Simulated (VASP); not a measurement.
Wanted: the native input for a VASP 6.6.1 run.

```
Task                   : single point
Functional             : PBE
Potentials or basis    : VASP PAW PBE potentials, release 64 (Be, Cd, Te)
Cutoff                 : 600 eV
k mesh                 : 3 × 3 × 3
Occupations            : gaussian, width 0.2 eV
Spin                   : no spin polarisation
Dipole correction      : no
Further INCAR settings : ALGO = Normal; EDIFF = 1e-06; NBANDS = 31
```

The structure of BeCd2Te3 lies in POSCAR:

```
BeCd2Te3
1.0
    3.5702924692      2.0613093169      3.5436642465
   -3.5702924692      2.0613093169      3.5436642465
    0.0000000000     -4.1226186377      3.5436642443
Be Cd Te
1 2 3
Direct
    0.0000000000      0.0000000000      0.0000000000
    0.6256020272      0.6256020272      0.6256020272
    0.3743979728      0.3743979728      0.3743979728
    0.0000000000      0.5000000000      0.0000000000
    0.5000000000      0.0000000000      0.0000000000
    0.0000000000      0.0000000000      0.5000000000
```

The cell was generated, and may not be a known phase.

These files were run (other wordings do the same):

INCAR

```
PREC     = Accurate       # precision mode
ENCUT    = 600            # plane-wave cutoff, eV
EDIFF    = 1E-6           # SCF threshold, eV
ISMEAR   = 0              # smearing method
SIGMA    = 0.2            # smearing width, eV
LREAL    = False          # projectors in reciprocal space
LASPH    = True           # aspherical terms in the spheres
NELM     = 120            # most SCF steps
ALGO     = Normal         # electronic algorithm
ISIF     = 2              # what is computed and relaxed
LWAVE    = False          # write WAVECAR
LCHARG   = True           # write CHGCAR
GGA      = PE             # functional
LELF     = True           # ELF
LVHAR    = True         
NBANDS   = 31             # bands
GGA_COMPAT= False
```

KPOINTS

```
regular mesh
0
Gamma
  3 3 3
```

Potentials or basis: VASP PAW PBE potentials, release 64 (Be, Cd, Te).

Command:

```bash
$ cat potpaw_PBE.64/Be/POTCAR potpaw_PBE.64/Cd/POTCAR potpaw_PBE.64/Te/POTCAR > POTCAR
$ mpirun -np 1 vasp_std > vasp.out
```

It gave:

```yaml
Pressure: 0.2 GPa
Largest_force: 0.013 eV/Å
Band_gap_on_the_k_mesh: zero (bands 22 and 23 overlap by 0.79 eV)
```

Caveat: the k points lie up to 0.39 Å⁻¹ apart, too coarse for converged energies and pressures of a metal; semilocal functionals underestimate gaps, and a narrow one can read as zero; spin-orbit coupling is left out, which moves the levels of the heavy elements.

Wall time 53 s on 1 thread of Intel(R) Xeon(R) Processor (Emerald Rapids) (shared host), peak memory 0.33 GiB.
